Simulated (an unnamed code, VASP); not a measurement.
# Zr in VASP and in the unnamed code

```
Zr
1.0
     3.14397    0.00000    0.00000
    -1.57198    2.72275    0.00000
     0.00000    0.00000    5.08946
Zr
2
Direct
  0.33333 0.66667 0.25000
  0.66667 0.33333 0.75000
```

Alike in both runs: task single point; functional LDA; k mesh 12 × 12 × 6; occupations methfessel-paxton of order 1, width 0.2 eV; no spin polarisation.

|  | VASP | unnamed code |
| --- | --- | --- |
| version | VASP 6.6.1 | unnamed code |
| potentials or method | VASP PAW LDA potentials, release 64 (Zr_sv), cutoff 520 eV | plane waves (420 eV) with PAW, scalar-relativistic |
| valence electrons in the cell | 24 | 24 |

The unnamed code gave:

| Quantity | Value |
| --- | --- |
| pressure (GPa) | 0.0 |
| traceless stress, the component that is largest in VASP (GPa) | -0.39 |

Q: What did VASP give for the same quantities?

A: Pressure (GPa): 0.1; traceless stress, the component that is largest in VASP (GPa): -0.35.

LDA's correlation is that of Perdew and Zunger in VASP and of Perdew and Wang (1992) in the unnamed code.

How long it took:

- unnamed code: 1.2 s of wall time on 2 threads of an Arm Neoverse V2, started by `dft run input.yaml --threads 2 --pin off --max-ram 5120MiB --backend cpu --events-out ev --progress --plain --runs-dir out`.

Each time is that of a single run on a host shared with other jobs, which can slow it. A time includes anything else that the run computed. The unnamed code was a development build. These times show the scale of the cost.
